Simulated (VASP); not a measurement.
# LaYFe2As2O2 (P4mm) in VASP: single point with PBE

Aim: the single point of LaYFe2As2O2 with PBE.

Program: VASP 6.6.1. These are calculated values, not measurements. Logs are shortened: lines on timing, memory, paths and dates and some standing lists are left out, and cuts for length are marked.

## 1. The cell of the first run

Symmetry: P4mm, No. 99, tetragonal system. The conventional cell has a = 4.114 Å, b = 4.114 Å, c = 8.981 Å, α = 90.00°, β = 90.00°, γ = 90.00°. La (site symmetry 4mm) has 4 O at 2.40 Å within 3.2 Å. Y (site symmetry 4mm) has 4 O at 2.29 Å within 3.0 Å. Within 3.5 Å of As (site symmetry 4mm) lie 4 Fe at 2.60 Å and 4 Y at 3.43 Å and 4 O at 3.49 Å. Within 3.4 Å of As (site symmetry 4mm) lie 4 Fe at 2.60 Å and 4 La at 3.40 Å. Fe (site symmetry 2mm) has 4 As at 2.60 Å and 4 Fe at 2.91 Å within 3.4 Å. O (site symmetry 2mm) has 2 Y at 2.29 Å and 2 La at 2.40 Å and 4 O at 2.91 Å within 3.0 Å.

## 2. Single point, PBE, collinear spin, ferromagnetic start

Contents of INCAR:

```
ALGO     = Normal         # electronic algorithm
EDIFF    = 1E-7           # SCF threshold, eV
ENCUT    = 520            # plane-wave cutoff, eV
GGA      = PE             # functional
ISIF     = 2              # what is computed and relaxed
ISMEAR   = -1             # smearing method
ISPIN    = 2              # spin polarisation
LASPH    = T              # aspherical terms in the spheres
LCHARG   = T              # write CHGCAR
LELF     = T              # ELF
LMAXMIX  = 6              # l up to which the mixer works
LORBIT   = 11             # projections on sites
LREAL    = F              # projectors in reciprocal space
LVHAR    = T            
LWAVE    = F              # write WAVECAR
MAGMOM   = 0 0 0 0 3 3 0 0 # initial moments
NBANDS   = 44             # bands
NELM     = 150            # most SCF steps
PREC     = Accurate       # precision mode
SIGMA    = 0.05           # smearing width, eV
```

Contents of KPOINTS:

```
k-points
0
Gamma
  7 7 3
```

Contents of POSCAR:

```
LaYFe2As2O2
1.0
    4.1139230000      0.0000000000      0.0000000000
    0.0000000000      4.1139230000      0.0000000000
    0.0000000000      0.0000000000      8.9806870000
La Y As Fe O
1 1 2 2 2
Direct
    0.0000000000      0.0000000000      0.1292880000
    0.5000000000      0.5000000000      0.8795330000
    0.0000000000      0.0000000000      0.6779290000
    0.5000000000      0.5000000000      0.3251760000
    0.0000000000      0.5000000000      0.5017030000
    0.5000000000      0.0000000000      0.5017030000
    0.0000000000      0.5000000000      0.9923340000
    0.5000000000      0.0000000000      0.9923340000
```

Potentials or basis: VASP PAW PBE potentials, release 64 (La, Y_sv, As, Fe, O).

Run with:

```bash
$ cat potpaw_PBE.64/La/POTCAR potpaw_PBE.64/Y_sv/POTCAR potpaw_PBE.64/As/POTCAR potpaw_PBE.64/Fe/POTCAR potpaw_PBE.64/O/POTCAR > POTCAR
$ mpirun -np 1 vasp_std > vasp.out
```

OUTCAR:

```text
EDIFF = 1E-7
   ENCUT = 520
   GGA = PE
   ISIF = 2
   ISMEAR = -1
   ISPIN = 2
   LASPH = T
   LORBIT = 11
   LREAL = F
   NELM = 150
   PREC = Accurate

 ion  position               nearest neighbor table
   1  0.000  0.000  0.129-   7 2.40   8 2.40   7 2.40   8 2.40   2 3.67   2 3.67   2 3.67   2 3.67

   2  0.500  0.500  0.880-   7 2.29   8 2.29   8 2.29   7 2.29   3 3.43   3 3.43   3 3.43   3 3.43
                             1 3.67   1 3.67   1 3.67   1 3.67
   3  0.000  0.000  0.678-   5 2.60   6 2.60   5 2.60   6 2.60   2 3.43   2 3.43   2 3.43   2 3.43

   4  0.500  0.500  0.325-   5 2.60   6 2.60   6 2.60   5 2.60
   5  0.000  0.500  0.502-   3 2.60   3 2.60   4 2.60   4 2.60   6 2.91   6 2.91   6 2.91   6 2.91

   6  0.500  0.000  0.502-   3 2.60   3 2.60   4 2.60   4 2.60   5 2.91   5 2.91   5 2.91   5 2.91

   7  0.000  0.500  0.992-   2 2.29   2 2.29   1 2.40   1 2.40
   8  0.500  0.000  0.992-   2 2.29   2 2.29   1 2.40   1 2.40

  LATTYP: Found a simple tetragonal cell.
 ALAT       =     4.1139230000
 C/A-ratio  =     2.1829983206

  Lattice vectors:

 A1 = (   4.1139230000,   0.0000000000,   0.0000000000)
 A2 = (   0.0000000000,   4.1139230000,   0.0000000000)
 A3 = (   0.0000000000,   0.0000000000,   8.9806870000)

Analysis of symmetry for initial positions (statically):
=====================================================================
 Subroutine PRICEL returns:
 Original cell was already a primitive cell.

 Routine SETGRP: Setting up the symmetry group for a
 simple tetragonal supercell.

 Subroutine GETGRP returns: Found  8 space group operations
 (whereof  8 operations were pure point group operations)
 out of a pool of 16 trial point group operations.

The static configuration has the point symmetry C_4v.

Analysis of symmetry for dynamics (positions and initial velocities):
=====================================================================
 Subroutine PRICEL returns:
 Original cell was already a primitive cell.

 Routine SETGRP: Setting up the symmetry group for a
 simple tetragonal supercell.

 Subroutine GETGRP returns: Found  8 space group operations
 (whereof  8 operations were pure point group operations)
 out of a pool of 16 trial point group operations.

The dynamic configuration has the point symmetry C_4v.

Analysis of structural, dynamic, and magnetic symmetry:
=====================================================================
 Subroutine PRICEL returns:
 Original cell was already a primitive cell.

 Routine SETGRP: Setting up the symmetry group for a
 simple tetragonal supercell.

 Subroutine GETGRP returns: Found  8 space group operations
 (whereof  8 operations were pure point group operations)
 out of a pool of 16 trial point group operations.

The overall configuration has the point symmetry C_4v.

 Subroutine INISYM returns: Found  8 space group operations
 (whereof  8 operations are pure point group operations),
 and found     1 'primitive' translations

----------------------------------------------------------------------------------------

                                     Primitive cell

  volume of cell :     151.9924

  direct lattice vectors                    reciprocal lattice vectors
     4.113923000  0.000000000  0.000000000     0.243076985  0.000000000  0.000000000
     0.000000000  4.113923000  0.000000000     0.000000000  0.243076985  0.000000000
     0.000000000  0.000000000  8.980687000     0.000000000  0.000000000  0.111350056

  length of vectors
     4.113923000  4.113923000  8.980687000     0.243076985  0.243076985  0.111350056

  position of ions in fractional coordinates (direct lattice)
     0.000000000  0.000000000  0.129288000
     0.500000000  0.500000000  0.879533000
     0.000000000  0.000000000  0.677929000
     0.500000000  0.500000000  0.325176000
     0.000000000  0.500000000  0.501703000
     0.500000000  0.000000000  0.501703000
     0.000000000  0.500000000  0.992334000
     0.500000000  0.000000000  0.992334000

[... 61 lines left out ...]
   total plane-waves  NPLWV =  71680
   dimension x,y,z NGX =    32 NGY =   32 NGZ =   70
   dimension x,y,z NGXF=    64 NGYF=   64 NGZF=  140
   ions per type =               1   1   2   2   2
   NGX,Y,Z   is equivalent  to a cutoff of  12.93, 12.93, 12.96 a.u.
   NGXF,Y,Z  is equivalent  to a cutoff of  25.86, 25.86, 25.92 a.u.
 SYSTEM =  unknown system
   PREC   = accura    normal or accurate (medium, high low for compatibility)
   ISTART =      0    job   : 0-new  1-cont  2-samecut
   ICHARG =      2    charge: 1-file 2-atom 10-const
   ISPIN  =      2    spin polarized calculation?
   LNONCOLLINEAR =      F non collinear calculations
   LSORBIT =      F    spin-orbit coupling
   LASPH  =      T    aspherical Exc in radial PAW
   ENCUT  =  520.0 eV  38.22 Ry    6.18 a.u.   7.65  7.65 16.70*2*pi/ulx,y,z
   NELM   =    150;   NELMIN=  2; NELMDL= -5     # of ELM steps
   EDIFF  = 0.1E-06   stopping-criterion for ELM
   LREAL  =      F    real-space projection
   EDIFFG = 0.1E-05   stopping-criterion for IOM
   NSW    =      0    number of steps for IOM
   IBRION =     -1    ionic relax: 0-MD 1-quasi-New 2-CG
   NFREE  =      0    steps in history (QN), initial steepest desc. (CG)
   ISIF   =      2    stress and relaxation
   ISYM   =      2    0-nonsym 1-usesym 2-fastsym
   POTIM  = 0.5000    time-step for ionic-motion
   TEBEG  =    0.0;   TEEND  =   0.0 temperature during run
   PSTRESS=    0.0 pullay stress
   NELECT =      60.0000    total number of electrons
   NUPDOWN=      -1.0000    fix difference up-down
   EMIN   =  10.00;   EMAX   =-10.00  energy-range for DOS
   EFERMI =   0.00;   METHOD = LEGACY
   ISMEAR =    -1;   SIGMA  =   0.05  broadening in eV -4-tet -1-fermi 0-gaus
   EFERMI_NEDOS =   21; number of points for ismear=-14 and -15
   IALGO  =     38    algorithm
   IMIX   =      4    mixing-type and parameters
     AMIX     =   0.40;   BMIX     =  1.00
     AMIX_MAG =   1.60;   BMIX_MAG =  1.00
  volume/ion in A,a.u.               =      19.00       128.21
  Fermi-wavevector in a.u.,A,eV,Ry     =   1.200931  2.269430 19.622793  1.442235
  Thomas-Fermi vector in A             =   2.336753
   LORBIT       =     11    0 simple, 1 ext, 2 COOP (PROOUT), +10 PAW based schemes
   GGA     = PE    functional components
   LHFCALC =     F    Hartree Fock is set to
   AEXX    =    0.0000 exact exchange contribution
   IVDW    =     0    specifies the selected vdW correction
   LEPSILON=     F    determine dielectric tensor
   LRPA    =     F    only Hartree local field effects (RPA)
 spin polarized calculation
  energy-cutoff  :      520.00
  volume of cell :      151.99
 maximum number of plane-waves:      4121
 NGX is ok and might be reduce to    32

 number of electron      60.0000006 magnetization       6.0424339

 Free energy of the ion-electron system (eV)
  ---------------------------------------------------
  ext. energy  EPLUGINS =         0.00000000
  ---------------------------------------------------
  free energy    TOTEN  =       -60.45758587 eV

  energy without entropy =      -60.40403114  energy(sigma->0) =      -60.43080851

 E-fermi :   5.0443     XC(G=0): -10.2718

 val. band max:        5.0208946713   @ k =   0.4286   0.0000   0.0000
 cond. band min:       5.0557186344   @ k =   0.4286   0.0000   0.3333
 fundamental gap:      0.0348239631
 Fermi energy:         5.0442964896

 spin component 1

 k-point     1 :       0.0000    0.0000    0.0000
  band No.  band energies     occupation
      1     -37.7164      1.00000
      2     -27.0032      1.00000
      3     -17.9363      1.00000
      4     -17.6615      1.00000
      5     -17.6615      1.00000
      6     -13.5669      1.00000
[... 889 lines left out ...]
     41       8.1166      0.00000
     42       8.2016      0.00000
 Fermi energy:         5.0442964896

 spin component 2

 k-point     1 :       0.0000    0.0000    0.0000
  band No.  band energies     occupation
      1     -37.7122      1.00000
      2     -26.9969      1.00000
      3     -17.9361      1.00000
      4     -17.6538      1.00000
      5     -17.6538      1.00000
      6     -13.5595      1.00000
[... 889 lines left out ...]
     41       8.1493      0.00000
     42       8.2867      0.00000
 [bands above 42 left out]

------------------------ aborting loop because EDIFF is reached ----------------------------------------

  FORCE on cell =-STRESS in cart. coord.  units (eV):
  Direction    XX          YY          ZZ          XY          YZ          ZX
  --------------------------------------------------------------------------------------
  -------------------------------------------------------------------------------------
  Total       -8.4629328     -8.4629328     -5.2147655      0.0000000      0.0000000     -0.0000000
  in kB      -89.2091903    -89.2091903    -54.9697151      0.0000000      0.0000000     -0.0000000
  external PRESSURE =     -77.7960319 kB  Pullay stress =       0.0000000 kB

 VOLUME and BASIS-vectors are now :
 -----------------------------------------------------------------------------
  energy-cutoff  :      520.00
  volume of cell :      151.99
      direct lattice vectors                 reciprocal lattice vectors
     4.113923000  0.000000000  0.000000000     0.243076985  0.000000000  0.000000000
     0.000000000  4.113923000  0.000000000     0.000000000  0.243076985  0.000000000
     0.000000000  0.000000000  8.980687000     0.000000000  0.000000000  0.111350056

 POSITION                                       TOTAL-FORCE (eV/Angst)
 -----------------------------------------------------------------------------------
      0.00000      0.00000      1.16110         0.000000      0.000000      0.043126
      2.05696      2.05696      7.89881         0.000000     -0.000000      0.050881
      0.00000      0.00000      6.08827        -0.000000      0.000000     -1.072057
      2.05696      2.05696      2.92030         0.000000      0.000000      1.064987
      0.00000      2.05696      4.50564         0.000000     -0.000000      0.082627
      2.05696      0.00000      4.50564         0.000000      0.000000      0.082627
      0.00000      2.05696      8.91184        -0.000000      0.000000     -0.126096
      2.05696      0.00000      8.91184         0.000000      0.000000     -0.126096
 -----------------------------------------------------------------------------------
    total drift:                                0.000000      0.000000      0.000987

  FREE ENERGIE OF THE ION-ELECTRON SYSTEM (eV)
  ---------------------------------------------------
  free  energy   TOTEN  =       -60.4575858703 eV

  energy  without entropy=      -60.4040311406  energy(sigma->0) =      -60.43080851

 total charge

# of ion       s       p       d       f       tot
--------------------------------------------------
    1        2.017   5.678   0.634   0.230   8.559
    2        2.157   6.325   0.897   0.100   9.479
    3        1.221   1.493   0.030   0.000   2.744
    4        1.213   1.521   0.030   0.000   2.764
    5        0.344   0.344   6.109   0.000   6.798
    6        0.344   0.344   6.109   0.000   6.798
    7        1.563   3.463   0.000   0.000   5.026
    8        1.563   3.463   0.000   0.000   5.026
--------------------------------------------------
tot         10.423  22.631  13.809   0.331  47.194

 magnetization (x)

# of ion       s       p       d       f       tot
--------------------------------------------------
    1        0.001   0.000   0.007   0.010   0.018
    2        0.000   0.002   0.007   0.001   0.011
    3        0.005  -0.003   0.002   0.000   0.004
    4        0.004  -0.005   0.002   0.000   0.001
    5        0.026   0.029   2.839   0.000   2.894
    6        0.026   0.029   2.839   0.000   2.894
    7        0.001   0.004   0.000   0.000   0.004
    8        0.001   0.004   0.000   0.000   0.004
--------------------------------------------------
tot          0.063   0.059   5.696   0.011   5.829
```

It took 8.6 min on 1 thread of Intel Xeon 8481C, shared host; peak memory 0.49 GiB.

What came out:

```yaml
Free_energy: -60.4576 eV
Pressure: -7.8 GPa
Largest_force: 1.072 eV/Å
Net_moment: 6.04 μB per cell
Site_moments: La +0.02; Y +0.01; As +0.00; Fe +2.89; O +0.00 μB
Valence_electrons_inside_the_program's_atomic_spheres: La 8.56; Y 9.48; As 2.74, 2.76; Fe 6.80; O 5.03
```

Forces on the atoms (eV/Å):
```
La   0.000  0.000  0.043
Y    0.000  0.000  0.051
As   0.000  0.000 -1.072
As   0.000  0.000  1.065
Fe   0.000  0.000  0.083
Fe   0.000  0.000  0.083
O    0.000  0.000 -0.126
O    0.000  0.000 -0.126
```

Levels at points of the mesh, in eV from the Fermi level:
Spin up:
```csv
k point,band 29,band 30,band 31,band 32,band 33,band 34,band 35,band 36,band 37,band 38
"(0.00, 0.00, 0.00)",-1.29,-1.07,-1.07,0.26,0.97,0.97,1.75,1.92,2.53,2.55
```
Spin down:
```csv
k point,band 22,band 23,band 24,band 25,band 26,band 27,band 28,band 29,band 30,band 31
"(0.00, 0.00, 0.00)",-2.06,-1.68,-1.68,-1.14,0.06,0.06,0.71,0.77,0.77,1.25
```

Caveat: the cell stands under tension; spin-orbit coupling is left out, which moves the levels of the heavy elements; the run started ferromagnetic, and an antiferromagnetic order may lie lower in energy; forces of over 1 eV/Å act on the atoms, so gaps and moduli don't describe the material at rest.
